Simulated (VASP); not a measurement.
# Y in VASP: a series of runs, part 2 of 2

VASP 6.6.1. Earlier steps stand in the parts before.

## Step 3: Single point, PBE

INCAR reads:

```
PREC = Accurate ; ENCUT = 520
EDIFF = 1E-6 ; ISMEAR = 0
SIGMA = 0.1 ; LREAL = F
LASPH = T ; NELM = 60
ALGO = Fast ; ISIF = 2
LWAVE = F ; LCHARG = F
GGA = PE ; NBANDS = 36
```

KPOINTS reads:

```
Automatic mesh
0
Gamma
  4 4 4
```

POSCAR reads:

```
Y
1.0
    5.9894526752     -0.0020284843      1.5714110910
   -1.1334603656      6.0898141188      0.2388563868
    0.9485809470     -2.1067470898      4.5043951237
Y
5
Direct
    0.3490357243      0.8108872762     -0.1831458916
    0.1490737932      0.2108845510      0.6168627634
    0.9490544464      0.6109199950      0.4168263373
    0.5490259946      0.4108821384      1.0168479167
    0.7490651411      0.0109404207      0.2168064532
```

Potentials or basis: VASP PAW PBE potentials, release 64 (Y_sv).

On the command line:

```sh
$ cat potpaw_PBE.64/Y_sv/POTCAR > POTCAR
$ mpirun -np 1 vasp_std > vasp.out
```

OUTCAR:

```text
PREC = Accurate
   ENCUT = 520
   EDIFF = 1E-6
   ISMEAR = 0
   LREAL = F
   LASPH = T
   NELM = 60
   ISIF = 2
   GGA = PE

 ion  position               nearest neighbor table
   1  0.349  0.811  0.817-   5 3.57   3 3.57   2 3.58   4 3.58   5 3.58   3 3.58   2 3.58   4 3.58
                             2 3.58   4 3.58   3 3.58   5 3.58
   2  0.149  0.211  0.617-   4 3.57   5 3.57   3 3.58   1 3.58   5 3.58   4 3.58   1 3.58   3 3.58
                             3 3.58   1 3.58   5 3.58   4 3.58
   3  0.949  0.611  0.417-   1 3.57   4 3.57   2 3.58   5 3.58   4 3.58   1 3.58   5 3.58   2 3.58
                             2 3.58   5 3.58   1 3.58   4 3.58
   4  0.549  0.411  0.017-   2 3.57   3 3.57   1 3.58   5 3.58   3 3.58   2 3.58   5 3.58   1 3.58
                             1 3.58   5 3.58   2 3.58   3 3.58
   5  0.749  0.011  0.217-   1 3.57   2 3.57   3 3.58   4 3.58   2 3.58   1 3.58   4 3.58   3 3.58
                             3 3.58   4 3.58   2 3.58   1 3.58

  LATTYP: Found a triclinic cell.
 ALAT       =     6.1990015951
 B/A-ratio  =     1.2897121001
 C/A-ratio  =     0.8166455775
 COS(alpha) =     0.0016050753
 COS(beta)  =     0.4088036818
 COS(gamma) =     0.6457109686

  Lattice vectors:

 A1 = (  -1.1334603656,   6.0898141188,   0.2388563868)
 A2 = (   4.8559923096,   6.0877856345,   1.8102674778)
 A3 = (  -0.9485809470,   2.1067470898,  -4.5043951237)

Analysis of symmetry for initial positions (statically):
=====================================================================
 Subroutine PRICEL returns:
 Original cell was already a primitive cell.

 Routine SETGRP: Setting up the symmetry group for a
 triclinic supercell.

 Subroutine GETGRP returns: Found  1 space group operations
 (whereof  1 operations were pure point group operations)
 out of a pool of  2 trial point group operations.

[... 133 lines left out ...]
   EMIN   =  10.00;   EMAX   =-10.00  energy-range for DOS
   EFERMI =   0.00;   METHOD = LEGACY
   ISMEAR =     0;   SIGMA  =   0.10  broadening in eV -4-tet -1-fermi 0-gaus
   EFERMI_NEDOS =   21; number of points for ismear=-14 and -15
   IALGO  =     68    algorithm
   IMIX   =      4    mixing-type and parameters
     AMIX     =   0.40;   BMIX     =  1.00
     AMIX_MAG =   1.60;   BMIX_MAG =  1.00
  volume/ion in A,a.u.               =      32.39       218.61
  Fermi-wavevector in a.u.,A,eV,Ry     =   1.142125  2.158304 17.748122  1.304450
  Thomas-Fermi vector in A             =   2.278824
   LORBIT       =      0    0 simple, 1 ext, 2 COOP (PROOUT), +10 PAW based schemes
   GGA     = PE    functional components
   LHFCALC =     F    Hartree Fock is set to
   AEXX    =    0.0000 exact exchange contribution
   IVDW    =     0    specifies the selected vdW correction
   LEPSILON=     F    determine dielectric tensor
   LRPA    =     F    only Hartree local field effects (RPA)
 non-spin polarized calculation
 RMM-DIIS sequential band-by-band and
 Gauss-broadening in eV      SIGMA  =   0.10
  energy-cutoff  :      520.00
  volume of cell :      161.97
 maximum number of plane-waves:      4405
 NGX is ok and might be reduce to    48

 number of electron      55.0000001 magnetization

 Free energy of the ion-electron system (eV)
  ---------------------------------------------------
  ext. energy  EPLUGINS =         0.00000000
  ---------------------------------------------------
  free energy    TOTEN  =       -32.08273357 eV

  energy without entropy =      -32.04957314  energy(sigma->0) =      -32.06615335

 E-fermi :   3.1623     XC(G=0):  -9.4775

 val. band max:        3.1586965011   @ k =   0.0000   0.5000   0.2500
 cond. band min:       3.1709486344   @ k =   0.5000   0.2500   0.0000
 fundamental gap:      0.0122521333
 Fermi energy:         3.1623081770

 k-point     1 :       0.0000    0.0000    0.0000
  band No.  band energies     occupation
      1     -39.5515      2.00000
      2     -39.4688      2.00000
      3     -39.4688      2.00000
      4     -39.4687      2.00000
      5     -39.4686      2.00000
      6     -19.6812      2.00000
[... 925 lines left out ...]
     35       5.1929      0.00000
     36       5.3053      0.00000

 [... further k-points ...]
[... 5 lines left out ...]
  --------------------------------------------------------------------------------------
  -------------------------------------------------------------------------------------
  Total       -0.0846682     -0.1171097     -0.1213320      0.0046763      0.0307847      0.0500951
  in kB       -0.8375002     -1.1583976     -1.2001624      0.0462560      0.3045085      0.4955185
  external PRESSURE =      -1.0653534 kB  Pullay stress =       0.0000000 kB

 VOLUME and BASIS-vectors are now :
 -----------------------------------------------------------------------------
  energy-cutoff  :      520.00
  volume of cell :      161.97
      direct lattice vectors                 reciprocal lattice vectors
     5.989452675 -0.002028484  1.571411091     0.172460379  0.032919605 -0.020921643
    -1.133460366  6.089814119  0.238856387    -0.020382430  0.157359903  0.077891014
     0.948580947 -2.106747090  4.504395124    -0.059083999 -0.019828778  0.225173793

 POSITION                                       TOTAL-FORCE (eV/Angst)
 -----------------------------------------------------------------------------------
      1.94628      3.21654      4.42160         0.000410      0.000375     -0.000349
      1.23899     -0.01563      3.06322        -0.000796      0.000780     -0.000720
      5.38726      2.84032      3.51483        -0.000184     -0.000599      0.000326
      2.83863      2.46559      1.03678         0.000559      0.000732      0.000052
      4.67975     -0.39165      2.15628         0.000010     -0.001288      0.000690
 -----------------------------------------------------------------------------------
    total drift:                                0.000023     -0.000107      0.000018

  FREE ENERGIE OF THE ION-ELECTRON SYSTEM (eV)
  ---------------------------------------------------
  free  energy   TOTEN  =       -32.0827335651 eV

  energy  without entropy=      -32.0495731380  energy(sigma->0) =      -32.06615335
```

OSZICAR:

```text
N       E                     dE             d eps       ncg     rms          rms(c)
DAV:   1     0.307096626924E+03    0.30710E+03   -0.27154E+04  2592   0.145E+03
DAV:   2     0.788286559095E+00   -0.30631E+03   -0.29896E+03  2868   0.363E+02
DAV:   3    -0.302287131216E+02   -0.31017E+02   -0.30234E+02  4384   0.630E+01
[... 12 lines left out ...]
RMM:  16    -0.320827261623E+02   -0.56550E-05   -0.65174E-05  3811   0.189E-02    0.932E-03
RMM:  17    -0.320827294747E+02   -0.33124E-05   -0.31726E-05  3350   0.130E-02    0.906E-03
RMM:  18    -0.320827316264E+02   -0.21518E-05   -0.19989E-05  3002   0.948E-03    0.627E-03
RMM:  19    -0.320827328560E+02   -0.12296E-05   -0.11908E-05  2667   0.728E-03    0.115E-03
RMM:  20    -0.320827335651E+02   -0.70912E-06   -0.78374E-06  1973   0.532E-03
   1 F= -.32082734E+02 E0= -.32066153E+02  d E =-.331604E-01
```

It took 2.8 min on 1 thread of Intel Xeon 6975P-C (Granite Rapids), shared host; peak memory 0.38 GiB.

Results:

* Free energy: -32.0827 eV
* Pressure: -0.1 GPa
* Band gap on the k mesh: zero (an odd number of electrons rules out a gap without spin polarisation)

Caveat: the k points lie up to 0.37 Å⁻¹ apart, too coarse for converged energies and pressures of a metal.

## Step 4: Relaxation of cell and atoms, PBE

INCAR reads:

```
ALGO = Normal ; EDIFF = 1E-6
EDIFFG = -0.01 ; ENCUT = 600
GGA = PE ; IBRION = 2
ISIF = 3 ; ISMEAR = 0
LASPH = True ; LCHARG = False
LREAL = False ; LWAVE = False
NELM = 60 ; NSW = 100
PREC = Accurate ; SIGMA = 0.1
```

KPOINTS reads:

```
k-points
0
Gamma
  18 18 18
```

POSCAR reads:

```
Y
1.0
    0.0000000000      2.5301657102      2.5301657102
    2.5301657102      0.0000000000      2.5301657102
    2.5301657102      2.5301657102      0.0000000000
Y
1
Direct
    0.5000000000      0.5000000000      0.5000000000
```

On the command line:

```sh
$ cat potpaw_PBE.64/Y_sv/POTCAR > POTCAR
$ mpirun -np 1 vasp_std > vasp.out
```

It took 46 s on 1 thread of Intel Xeon 6975P-C (Granite Rapids), shared host; peak memory 0.26 GiB.

Results (log left out):

```
Free energy                           : -6.4115 eV
Relaxed volume                        : 32.32 Å³/atom
Relaxed cell                          : a = 3.575 Å, b = 3.575 Å, c = 3.575 Å, α = 60.00°, β = 60.00°, γ = 60.00°
Space group after relaxing (to 0.1 Å) : Fm-3m (No. 225)
Energy gained by relaxing             : 0.0 meV/atom
Ionic steps                           : 2
Pressure after relaxing               : 0.0 GPa
Band gap on the k mesh                : zero (an odd number of electrons rules out a gap without spin polarisation)
```

Final structure:
```
Y
1.0
     0.00000    2.52826    2.52826
     2.52826    0.00000    2.52826
     2.52826    2.52826    0.00000
Y
1
Direct
  0.50000 0.50000 0.50000
```

Levels at points of the mesh, in eV from the Fermi level:
```tsv
k point	band 1	band 2	band 3	band 4	band 5	band 6	band 7	band 8	band 9
(0.00, 0.00, 0.00)	-42.66	-22.36	-22.36	-22.36	-4.77	1.79	1.79	1.79	3.82
(0.50, 0.00, 0.00)	-42.60	-22.94	-22.43	-22.43	-1.98	0.63	1.63	1.63	5.28
(0.50, 0.50, 0.00)	-42.58	-22.90	-22.56	-22.56	-1.76	-0.88	2.11	5.29	5.69
```

## Step 5: Summary

| task | cell | k mesh | cutoff (eV) | gap on the mesh (eV) | pressure (GPa) |
| --- | --- | --- | --- | --- | --- |
| single point | a = 3.578 Å, angles 60.0°, 1 atom, atomic positions A | 18 × 18 × 18 | 520 | none | -0.1 |
| single point | a = 6.192, b = 6.199, c = 5.062 Å, angles 114.1, 66.0, 99.6°, 5 atoms, atomic positions B | 4 × 4 × 4 | 520 | none | -0.1 |
| relaxation of cell and atoms | relaxed from a = 3.578 Å, angles 60.0°, 1 atom, atomic positions A | 18 × 18 × 18 | 600 | none | 0.0 |

Alike in all rows: level PBE; potentials or basis VASP PAW PBE potentials, release 64 (Y_sv); no spin polarisation; smearing gaussian 0.1 eV.

Caveats: some runs use coarse meshes.

Total energies depend on the potentials used, so only differences within one code and one set of settings carry meaning.
